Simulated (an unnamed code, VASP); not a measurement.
# Two plane-wave programs on SiF

```
Si F
1.0
     3.02860    0.00000    0.00000
     0.00000    3.02860    0.00000
     0.00000    0.00000    3.02860
Si F
1 1
Direct
  0.50000 0.50000 0.50000
  0.00000 0.00000 0.00000
```

Alike in both runs: task relaxation of cell and atoms; functional PBE-based screened hybrid with a share of 0.25 of exact exchange and HFSCREEN = 0.3; k mesh 5 × 5 × 5; occupations fermi-dirac, width 0.05 eV; no spin polarisation.

|  | VASP | unnamed code |
| --- | --- | --- |
| version | VASP 6.6.1 | unnamed code |
| potentials or method | VASP PAW PBE potentials, release 64 (Si, F) | unnamed-code PAW |
| plane-wave cutoff (eV) | 600 | 420 |
| valence electrons in the cell | 11 | 11 |

The unnamed code gave:

| Quantity | Value |
| --- | --- |
| gap on the k mesh at the Fermi level, each at its own relaxed structure (eV) | none |
| relaxed volume (Å³/atom) | 13.62 |
| relaxed length of the cell vector where the two differ most in proportion (Å) | 3.009 |

**Question.** Which values does VASP return?

**Answer.** gap on the k mesh at the Fermi level, each at its own relaxed structure (eV): none; relaxed volume (Å³/atom): 13.58; relaxed length of the cell vector where the two differ most in proportion (Å): 3.006.

VASP's potentials were made for PBE, not for PBE-based screened hybrid. A gap of «none» marks a metal or a gap that the smearing closes.

The k mesh is coarse, so the values compare programs but aren't converged. Noted on the unnamed code's run: the plane-wave basis is chosen anew once the cell has moved, so the energies of steps on either side of that aren't comparable.

Run times:

- unnamed code: 24 s of wall time on 1 NVIDIA H100 GPU, with 2 threads of an AMD EPYC 7R13 (Zen 3).

Each time is that of a single run on a shared host, so it is rough. The unnamed code's time covers its whole relaxation, of 6 steps. The unnamed code was a development build.
